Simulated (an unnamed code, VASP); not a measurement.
One calculation of Mg5Te2, two programs

Contents of INCAR:

```
SYSTEM = Mg5Te2
PREC = Accurate ; ENCUT = 600
EDIFF = 1E-7 ; ISMEAR = 0
SIGMA = 0.1 ; LREAL = .FALSE.
LASPH = .TRUE. ; NELM = 80
ALGO = Normal ; ISIF = 3
LWAVE = .FALSE. ; LCHARG = .FALSE.
GGA = PE ; IBRION = 2
NSW = 90 ; EDIFFG = -0.04
```

Contents of KPOINTS:

```
regular mesh
0
G
  6 6 4
  0 0 0
```

The input POSCAR:

```
Mg5Te2
1.0
    5.6614168800      0.0000000000      0.0000000000
   -2.8307084400      4.9029308400      0.0000000000
    0.0000000000      0.0000000000      6.3857193900
Mg Te
5 2
Direct
    0.3333333300      0.6666666700      0.5000000000
    0.6666666700      0.3333333300      0.5000000000
    0.5000000000      0.0000000000      0.0000000000
    0.0000000000      0.5000000000      0.0000000000
    0.5000000000      0.5000000000      0.0000000000
    0.0000000000      0.0000000000      0.5000000000
    0.0000000000      0.0000000000      0.0000000000
```

Input for the unnamed code:

```yaml
crystal:
  lattice:
    - [5.66141688, 0.0, 0.0]
    - [-2.83070844, 4.90293084, 0.0]
    - [0.0, 0.0, 6.38571939]
  atoms:
    - { symbol: Mg, position: [0.33333333, 0.66666667, 0.5] }
    - { symbol: Mg, position: [0.66666667, 0.33333333, 0.5] }
    - { symbol: Mg, position: [0.5, 0.0, 0.0] }
    - { symbol: Mg, position: [0.0, 0.5, 0.0] }
    - { symbol: Mg, position: [0.5, 0.5, 0.0] }
    - { symbol: Te, position: [0.0, 0.0, 0.5] }
    - { symbol: Te, position: [0.0, 0.0, 0.0] }
basis:
  ecutwfc: 420
kpoints:
  mp_grid: { grid: [6, 6, 4] }
hamiltonian:
  xc: pbe
scf:
  occupations: { method: gaussian, width: 0.1 }
  lower_state_search: "off"
output:
  forces: true
  stress: true
  eigenvalues: true
relax:
  adjacent_minimum: "off"
  f_tol: 0.04
  max_steps: 70
  cell: { stress_tol: 0.4 }
```

Alike in both runs: task relaxation of cell and atoms; functional PBE; k mesh 6 × 6 × 4; occupations gaussian, width 0.1 eV; no spin polarisation.

|  | VASP | unnamed code |
| --- | --- | --- |
| version | VASP 6.6.1 | unnamed code |
| potentials or method | VASP PAW PBE potentials, release 64 (Mg, Te) | scalar-relativistic, plane waves, PAW |
| plane-wave cutoff (eV) | 600 | 420 |
| valence electrons in the cell | 22 | 82 |

|  | VASP | unnamed code | unnamed code less VASP |
| --- | --- | --- | --- |
| gap on the k mesh at the Fermi level, each at its own relaxed structure (eV) | none | none | - |
| relaxed volume (Å³/atom) | 26.62 | 26.62 | +0.004 |
| relaxed length of the cell vector where the two differ most in proportion (Å) | 5.959 | 5.973 | +0.0144 |

A gap of «none» marks a metal or a gap that the smearing closes. VASP's potentials hold 22 valence electrons a cell and the unnamed code's 82, so a difference there can come from the potentials and not from the codes.

Neither program's run includes spin-orbit coupling.

Time and hardware:

|  | unnamed code | VASP |
| --- | --- | --- |
| wall time | 14 s | not given |
| run on | 1 thread | 1 core |
| processor | AMD EPYC 9R45 (Zen 5) | Intel Xeon Platinum 8488C (Sapphire Rapids) |
| launch command | `dft run input.yaml --threads 1 --pin off --max-ram 2560MiB --backend cpu --events-out ev --progress --plain --runs-dir out` | `mpirun -np 1 vasp_std > vasp.out` |

Each run was timed once on a shared host, so it is rough. The unnamed code's time covers its whole relaxation, of 5 steps. The unnamed code was a development build.
